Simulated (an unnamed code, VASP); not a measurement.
Two plane-wave programs on In3Sb

```
In Sb
1.0
     5.56336    0.00000    0.00000
    -2.78168    4.81801    0.00000
     0.00000    0.00000    5.74012
In Sb
3 1
Cartesian
  0.0000 3.2120 0.0000
  2.7817 1.6060 0.0000
  0.0000 0.0000 0.0000
  0.0000 0.0000 2.8701
```

Alike in both runs: functional PBE; k mesh 6 × 6 × 4; occupations gaussian, width 0.1 eV; no spin polarisation.

The unnamed code relaxed the structure, and its values are those at the end. VASP's run is a single point on that final structure, the one shown.

```csv
,VASP,unnamed code
version,VASP 6.6.1,unnamed code
potentials or method,"VASP PAW PBE potentials, release 64 (In_d, Sb), cutoff 520 eV","scalar-relativistic, plane waves, PAW"
valence electrons in the cell,44,54
```

```tsv
	VASP	unnamed code	unnamed code less VASP
gap on the k mesh at the Fermi level (eV)	none	none	-
pressure (GPa)	0.0	0.1	+0.03
```

A gap of «none» marks a metal or a gap that the smearing closes. VASP's potentials hold 44 valence electrons a cell and the unnamed code's 54, so a difference there can come from the potentials and not from the codes.

Spin-orbit coupling is off throughout.

Time and hardware:

- unnamed code: 82 s of wall time on 1 thread of an Intel Xeon Platinum 8259CL (Skylake/Cascade Lake), started by `dft run input.yaml --threads 1 --pin off --max-ram 2560MiB --backend cpu --events-out ev --progress --plain --runs-dir out`.

Each run was timed once on a shared host, so it is rough. The unnamed code's time covers its whole relaxation, of 11 steps. The unnamed code was a development build.
